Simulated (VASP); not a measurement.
# TiTe (Fm-3m) in VASP: single point with LDA+U

Aim: the single point of TiTe with LDA+U.

All numbers are computed with VASP 6.6.1; they aren't measurements. Logs are shortened: lines on timing, memory, paths and dates and some standing lists are left out, and cuts for length are marked.

## (1) The cell of the first run

Symmetry: Fm-3m, No. 225, cubic system. Conventional cell: a = 6.100 Å, b = 6.100 Å, c = 6.100 Å, α = 90.00°, β = 90.00°, γ = 90.00°. Within 4.0 Å of Ti (site symmetry m-3m) lie 6 Te at 3.05 Å. Te (site symmetry m-3m) has 6 Ti at 3.05 Å within 4.0 Å.

## (2) Single point, LDA+U, collinear spin

INCAR reads:

```
SYSTEM = TiTe
PREC = Accurate ; ENCUT = 500
EDIFF = 1E-6 ; ISMEAR = 0
SIGMA = 0.05 ; LREAL = .False.
LASPH = .True. ; NELM = 200
ALGO = Normal ; ISIF = 2
LWAVE = .False. ; LCHARG = .True.
ISPIN = 2 ; MAGMOM = 0.5 0
LORBIT = 11 ; NUPDOWN = 0.5
LMAXMIX = 4 ; LDAU = .True.
LDAUTYPE = 2 ; LDAUL = 2 -1
LDAUU = 1 0 ; LDAUJ = 0 0
LDAUPRINT = 1 ; GGA = CA
LELF = .True. ; LVHAR = .True.
NBANDS = 20 ; GGA_COMPAT = .False.
```

KPOINTS reads:

```
regular mesh
0
Gamma
  5 5 5
  0 0 0
```

POSCAR reads:

```
TiTe
1.0
    0.0000000000      3.0500668100      3.0500668100
    3.0500668100      0.0000000000      3.0500668100
    3.0500668100      3.0500668100      0.0000000000
Ti Te
1 1
Direct
    0.5000000000      0.5000000000      0.5000000000
    0.0000000000      0.0000000000      0.0000000000
```

Potentials or basis: VASP PAW LDA potentials, release 64 (Ti_sv, Te).

Run with:

```console
> cat potpaw_LDA.64/Ti_sv/POTCAR potpaw_LDA.64/Te/POTCAR > POTCAR
> mpirun -np 1 vasp_std > vasp.out
```

OUTCAR:

```text
SYSTEM = TiTe
   PREC = Accurate
   ENCUT = 500
   EDIFF = 1E-6
   ISMEAR = 0
   LREAL = .False.
   LASPH = .True.
   NELM = 200
   ISIF = 2
   ISPIN = 2
   LORBIT = 11
   NUPDOWN = 0.5
   GGA = CA

 ion  position               nearest neighbor table
   1  0.500  0.500  0.500-   2 3.05   2 3.05   2 3.05   2 3.05   2 3.05   2 3.05
   2  0.000  0.000  0.000-   1 3.05   1 3.05   1 3.05   1 3.05   1 3.05   1 3.05

  LATTYP: Found a face centered cubic cell.
 ALAT       =     6.1001336200

  Lattice vectors:

 A1 = (   0.0000000000,   3.0500668100,   3.0500668100)
 A2 = (   3.0500668100,   0.0000000000,   3.0500668100)
 A3 = (   3.0500668100,   3.0500668100,   0.0000000000)

Analysis of symmetry for initial positions (statically):
=====================================================================
 Subroutine PRICEL returns:
 Original cell was already a primitive cell.

 Routine SETGRP: Setting up the symmetry group for a
 face centered cubic supercell.

 Subroutine GETGRP returns: Found 48 space group operations
 (whereof 48 operations were pure point group operations)
 out of a pool of 48 trial point group operations.

The static configuration has the point symmetry O_h .

Analysis of symmetry for dynamics (positions and initial velocities):
=====================================================================
 Subroutine PRICEL returns:
 Original cell was already a primitive cell.

 Routine SETGRP: Setting up the symmetry group for a
 face centered cubic supercell.

 Subroutine GETGRP returns: Found 48 space group operations
 (whereof 48 operations were pure point group operations)
 out of a pool of 48 trial point group operations.

The dynamic configuration has the point symmetry O_h .

Analysis of structural, dynamic, and magnetic symmetry:
=====================================================================
 Subroutine PRICEL returns:
 Original cell was already a primitive cell.

 Routine SETGRP: Setting up the symmetry group for a
 face centered cubic supercell.

 Subroutine GETGRP returns: Found 48 space group operations
 (whereof 48 operations were pure point group operations)
 out of a pool of 48 trial point group operations.

The overall configuration has the point symmetry O_h .

 Subroutine INISYM returns: Found 48 space group operations
 (whereof 48 operations are pure point group operations),
 and found     1 'primitive' translations

----------------------------------------------------------------------------------------

                                     Primitive cell

  volume of cell :      56.7490

  direct lattice vectors                    reciprocal lattice vectors
     0.000000000  3.050066810  3.050066810    -0.163930835  0.163930835  0.163930835
     3.050066810  0.000000000  3.050066810     0.163930835 -0.163930835  0.163930835
     3.050066810  3.050066810  0.000000000     0.163930835  0.163930835 -0.163930835

  length of vectors
     4.313445849  4.313445849  4.313445849     0.283936536  0.283936536  0.283936536

  position of ions in fractional coordinates (direct lattice)
     0.500000000  0.500000000  0.500000000
     0.000000000  0.000000000  0.000000000

  ion indices of the primitive-cell ions
   primitive index   ion index
                 1           1
                 2           2

----------------------------------------------------------------------------------------

 KPOINTS: regular mesh

Automatic generation of k-mesh.
 Grid dimensions read from file:
 generate k-points for:    5    5    5

 Generating k-lattice:

  Cartesian coordinates                     Fractional coordinates (reciprocal lattice)
[... 54 lines left out ...]
   TEBEG  =    0.0;   TEEND  =   0.0 temperature during run
   PSTRESS=    0.0 pullay stress
   NELECT =      18.0000    total number of electrons
   NUPDOWN=       0.5000    fix difference up-down
   EMIN   =  10.00;   EMAX   =-10.00  energy-range for DOS
   EFERMI =   0.00;   METHOD = LEGACY
   ISMEAR =     0;   SIGMA  =   0.05  broadening in eV -4-tet -1-fermi 0-gaus
   EFERMI_NEDOS =   21; number of points for ismear=-14 and -15
   IALGO  =     38    algorithm
   IMIX   =      4    mixing-type and parameters
     AMIX     =   0.40;   BMIX     =  1.00
     AMIX_MAG =   1.60;   BMIX_MAG =  1.00
  volume/ion in A,a.u.               =      28.37       191.48
  Fermi-wavevector in a.u.,A,eV,Ry     =   1.116468  2.109819 16.959676  1.246501
  Thomas-Fermi vector in A             =   2.253082
   LORBIT       =     11    0 simple, 1 ext, 2 COOP (PROOUT), +10 PAW based schemes
 LDA+U is selected, type is set to LDAUTYPE =  2
   angular momentum for each species LDAUL =     2   -1
   U (eV)           for each species LDAUU =   1.0  0.0
   J (eV)           for each species LDAUJ =   0.0  0.0
   GGA     = CA    functional components
   LHFCALC =     F    Hartree Fock is set to
   AEXX    =    0.0000 exact exchange contribution
   IVDW    =     0    specifies the selected vdW correction
   LEPSILON=     F    determine dielectric tensor
   LRPA    =     F    only Hartree local field effects (RPA)
 spin polarized calculation
 Gauss-broadening in eV      SIGMA  =   0.05
  energy-cutoff  :      500.00
  volume of cell :       56.75
 maximum number of plane-waves:      1459
   NGX = 15   NGY = 15   NGZ = 15

atom =   1  type =  1  l = 2

 onsite density matrix

spin component  1

  0.2651 -0.0000  0.0000  0.0000  0.0000
 -0.0000  0.2651 -0.0000  0.0000  0.0000
  0.0000 -0.0000  0.1883  0.0000  0.0000
  0.0000  0.0000  0.0000  0.2651 -0.0000
  0.0000  0.0000  0.0000 -0.0000  0.1883

spin component  2

  0.1572 -0.0000 -0.0000  0.0000  0.0000
 -0.0000  0.1572 -0.0000  0.0000  0.0000
 -0.0000 -0.0000  0.1337  0.0000  0.0000
  0.0000  0.0000  0.0000  0.1572 -0.0000
  0.0000  0.0000  0.0000 -0.0000  0.1337

 occupancies and eigenvectors

  o =  0.1337  v =  0.0000  0.0000  0.0000  0.0000  0.0000  0.0000  0.0000 -0.0202  0.0000 -0.9998      0.0000  0.0000  0.0000  0.0000  0.0000  0.0000  0.0000  0.0000  0.0000  0.0000
  o =  0.1337  v =  0.0000  0.0000  0.0000  0.0000  0.0000  0.0000  0.0000  0.9998 -0.0000 -0.0202      0.0000  0.0000  0.0000  0.0000  0.0000  0.0000  0.0000  0.0000  0.0000  0.0000
  o =  0.1572  v =  0.0000  0.0000  0.0000  0.0000  0.0000  0.0000  0.9228 -0.0000 -0.3854  0.0000      0.0000  0.0000  0.0000  0.0000  0.0000  0.0000  0.0000  0.0000  0.0000  0.0000
  o =  0.1572  v =  0.0000  0.0000  0.0000  0.0000  0.0000  0.0000  0.3854 -0.0000  0.9228  0.0000      0.0000  0.0000  0.0000  0.0000  0.0000  0.0000  0.0000  0.0000  0.0000  0.0000
  o =  0.1572  v =  0.0000  0.0000  0.0000  0.0000  0.0000  1.0000  0.0000  0.0000  0.0000  0.0000      0.0000  0.0000  0.0000  0.0000  0.0000  0.0000  0.0000  0.0000  0.0000  0.0000
  o =  0.1883  v =  0.0000  0.0000  0.0928  0.0000 -0.9957  0.0000  0.0000  0.0000  0.0000  0.0000      0.0000  0.0000  0.0000  0.0000  0.0000  0.0000  0.0000  0.0000  0.0000  0.0000
  o =  0.1883  v =  0.0000  0.0000 -0.9957 -0.0000 -0.0928  0.0000  0.0000  0.0000  0.0000  0.0000      0.0000  0.0000  0.0000  0.0000  0.0000  0.0000  0.0000  0.0000  0.0000  0.0000
  o =  0.2651  v =  0.0000  0.8070  0.0000 -0.5905  0.0000  0.0000  0.0000  0.0000  0.0000  0.0000      0.0000  0.0000  0.0000  0.0000  0.0000  0.0000  0.0000  0.0000  0.0000  0.0000
  o =  0.2651  v =  1.0000  0.0000  0.0000  0.0000  0.0000  0.0000  0.0000  0.0000  0.0000  0.0000      0.0000  0.0000  0.0000  0.0000  0.0000  0.0000  0.0000  0.0000  0.0000  0.0000
  o =  0.2651  v =  0.0000  0.5905 -0.0000  0.8070  0.0000  0.0000  0.0000  0.0000  0.0000  0.0000      0.0000  0.0000  0.0000  0.0000  0.0000  0.0000  0.0000  0.0000  0.0000  0.0000

 number of electron      17.9999995 magnetization       0.5000000

 Free energy of the ion-electron system (eV)
  ---------------------------------------------------
  ext. energy  EPLUGINS =         0.00000000
  ---------------------------------------------------
  free energy    TOTEN  =       -11.54163882 eV

  energy without entropy =      -11.53285147  energy(sigma->0) =      -11.53724514

 E-fermi :   6.6342     XC(G=0):  -9.7871

 val. band max:        6.5890144374   @ k =   0.2000   0.0000   0.0000
 cond. band min:       6.5542212416   @ k =   0.4000   0.0000   0.0000
 fundamental gap:     -0.0347931958
 Fermi energy:         6.5265212345

 spin component 1

 k-point     1 :       0.0000    0.0000    0.0000
  band No.  band energies     occupation
      1     -51.1387      1.00000
      2     -27.7699      1.00000
      3     -27.7698      1.00000
      4     -27.7698      1.00000
      5      -6.0579      1.00000
      6       5.0470      1.00000
[... 206 lines left out ...]
      6       1.7488      1.00000
[... 12 lines left out ...]
     19      16.7081      0.00000
     20      18.8290      0.00000
 Fermi energy:         6.6342188624

 spin component 2

 k-point     1 :       0.0000    0.0000    0.0000
  band No.  band energies     occupation
      1     -50.7378      1.00000
      2     -27.3760      1.00000
      3     -27.3760      1.00000
      4     -27.3760      1.00000
      5      -6.0482      1.00000
      6       5.0551      1.00000
[... 219 lines left out ...]
     19      16.8116      0.00000
     20      18.9248      0.00000

------------------------ aborting loop because EDIFF is reached ----------------------------------------

  FORCE on cell =-STRESS in cart. coord.  units (eV):
  Direction    XX          YY          ZZ          XY          YZ          ZX
  --------------------------------------------------------------------------------------
  -------------------------------------------------------------------------------------
  Total       -4.9898340     -4.9898340     -4.9898340      0.0000000     -0.0000000      0.0000000
  in kB     -140.8765251   -140.8765251   -140.8765251      0.0000000     -0.0000000      0.0000000
  external PRESSURE =    -140.8765251 kB  Pullay stress =       0.0000000 kB

 VOLUME and BASIS-vectors are now :
 -----------------------------------------------------------------------------
  energy-cutoff  :      500.00
  volume of cell :       56.75
      direct lattice vectors                 reciprocal lattice vectors
     0.000000000  3.050066810  3.050066810    -0.163930835  0.163930835  0.163930835
     3.050066810  0.000000000  3.050066810     0.163930835 -0.163930835  0.163930835
     3.050066810  3.050066810  0.000000000     0.163930835  0.163930835 -0.163930835

 POSITION                                       TOTAL-FORCE (eV/Angst)
 -----------------------------------------------------------------------------------
      3.05007      3.05007      3.05007         0.000000     -0.000000     -0.000000
      0.00000      0.00000      0.00000        -0.000000      0.000000      0.000000
 -----------------------------------------------------------------------------------
    total drift:                                0.000000     -0.000000      0.000000

  FREE ENERGIE OF THE ION-ELECTRON SYSTEM (eV)
  ---------------------------------------------------
  free  energy   TOTEN  =       -11.5416388173 eV

  energy  without entropy=      -11.5328514652  energy(sigma->0) =      -11.53724514

 total charge

# of ion       s       p       d       tot
------------------------------------------
    1        2.115   6.016   1.895  10.025
    2        1.347   2.020   0.039   3.406
--------------------------------------------------
tot          3.461   8.036   1.934  13.431

 magnetization (x)

# of ion       s       p       d       tot
------------------------------------------
    1        0.004   0.001   0.431   0.436
    2       -0.001  -0.022   0.003  -0.021
--------------------------------------------------
tot          0.002  -0.021   0.434   0.415
```

It took 14 s on 1 thread of Intel Xeon 8481C, shared host; peak memory 0.17 GiB.

Results:

- Free energy: -11.5416 eV
- Pressure: -14.1 GPa
- Net moment: 0.50 μB per cell
- Site moments: Ti +0.44; Te -0.02 μB
- Valence electrons inside the program's atomic spheres: Ti 10.03; Te 3.41

Eigenvalues of the final occupation matrices:
```csv
site,spin,trace,eigenvalues
site 1 d,1,1.17,0.19 0.19 0.27 0.27 0.27
site 1 d,2,0.74,0.13 0.13 0.16 0.16 0.16
```

Caveat: the cell stands under tension; spin-orbit coupling is left out, which moves the levels of the heavy elements; the total moment is fixed, so each spin has its own Fermi level and the state may be an excited one; the U is typed as a test and isn't derived for this compound.
